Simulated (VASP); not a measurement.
Set up this calculation in VASP 6.6.1, as the native input.

| Item | Value |
| --- | --- |
| Task | single point |
| Functional | LDA |
| Potentials or basis | VASP PAW LDA potentials, release 64 (Os) |
| Cutoff | 600 eV |
| k mesh | 18 × 18 × 10 |
| Occupations | gaussian, width 0.1 eV |
| Spin | no spin polarisation |
| Dipole correction | no |
| Further INCAR settings | ALGO = Normal; EDIFF = 1e-06; NBANDS = 15 |

The structure of Os lies in POSCAR:

```
Os
1.0
    2.7461342300      0.0000000000      0.0000000000
   -1.3730671200      2.3782220100      0.0000000000
    0.0000000000      0.0000000000      4.3263142200
Os
2
Direct
    0.3333333300      0.6666666700      0.2500000000
    0.6666666700      0.3333333300      0.7500000000
```

One way to write it, as run:

INCAR

```
SYSTEM = Os
PREC     = Accurate       ! precision mode
ENCUT    = 600            ! plane-wave cutoff, eV
EDIFF    = 1E-6           ! SCF threshold, eV
ISMEAR   = 0              ! smearing method
SIGMA    = 0.1            ! smearing width, eV
LREAL    = .FALSE.        ! projectors in reciprocal space
LASPH    = .TRUE.         ! aspherical terms in the spheres
NELM     = 120            ! most SCF steps
ALGO     = Normal         ! electronic algorithm
ISIF     = 2              ! what is computed and relaxed
LWAVE    = .FALSE.        ! write WAVECAR
LCHARG   = .FALSE.        ! write CHGCAR
NBANDS   = 15             ! bands
GGA_COMPAT= .FALSE.
```

KPOINTS

```
regular mesh
0
G
  18 18 10
  0 0 0
```

Potentials or basis: VASP PAW LDA potentials, release 64 (Os).

Launch:

```bash
$ cat potpaw_LDA.64/Os/POTCAR > POTCAR
$ mpirun -np 1 vasp_std > vasp.out
```

It gave:

| Item | Value |
| --- | --- |
| Pressure | -11.9 GPa |
| Band gap on the k mesh | zero (bands 8 and 9 overlap by 3.86 eV) |

Caveat: the cell stands under tension; spin-orbit coupling is left out, which moves the levels of the heavy elements.

Run time: 2.4 min on 1 thread of Intel Xeon 8481C, on a shared host, peak memory 0.22 GiB.
